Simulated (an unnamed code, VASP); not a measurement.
PN: VASP beside the unnamed code

```
P N
1.0
     2.64146    0.00000    0.00000
     0.00000    2.64146    0.00000
     0.00000    0.00000    2.64146
P N
1 1
Direct
  0.00000 0.00000 0.00000
  0.50000 0.50000 0.50000
```

Change from the starting cell: species swapped into the TiIn type (P4/mmm, No. 123).

Alike in both runs: task relaxation of cell and atoms; functional PBE; dispersion D3(BJ); k mesh 20 × 20 × 20; occupations gaussian, width 0.1 eV; no spin polarisation.

|  | VASP | unnamed code |
| --- | --- | --- |
| version | VASP 6.6.1 | unnamed code |
| potentials or method | VASP PAW PBE potentials, release 64 (P, N) | scalar-relativistic, plane waves, PAW |
| plane-wave cutoff (eV) | 600 | 420 |
| valence electrons in the cell | 10 | 10 |

|  | VASP | unnamed code | unnamed code less VASP |
| --- | --- | --- | --- |
| gap on the k mesh at the Fermi level, each at its own relaxed structure (eV) | none | none | - |
| relaxed volume (Å³/atom) | 9.22 | 9.23 | +0.016 |
| relaxed length of the cell vector where the two differ most in proportion (Å) | 2.641 | 2.643 | +0.0015 |

A gap of «none» marks a metal or a gap that the smearing closes.

Noted on VASP's run: the relaxation stopped at its first step, so nothing moved.

Time and hardware:

|  | VASP | unnamed code |
| --- | --- | --- |
| wall time | not given | 27 s |
| run on | 1 core | 1 thread |
| processor | Intel Xeon 8259CL | Arm Neoverse N1 |
| launch command | `mpirun -np 1 vasp_std > vasp.out` | `dft run input.yaml --threads 1 --pin off --max-ram 2560MiB --backend cpu --events-out ev --progress --plain --runs-dir out` |

Each run was timed once on a shared host, so it is rough. The unnamed code's time covers its whole relaxation, of 4 steps. The unnamed code was a development build.
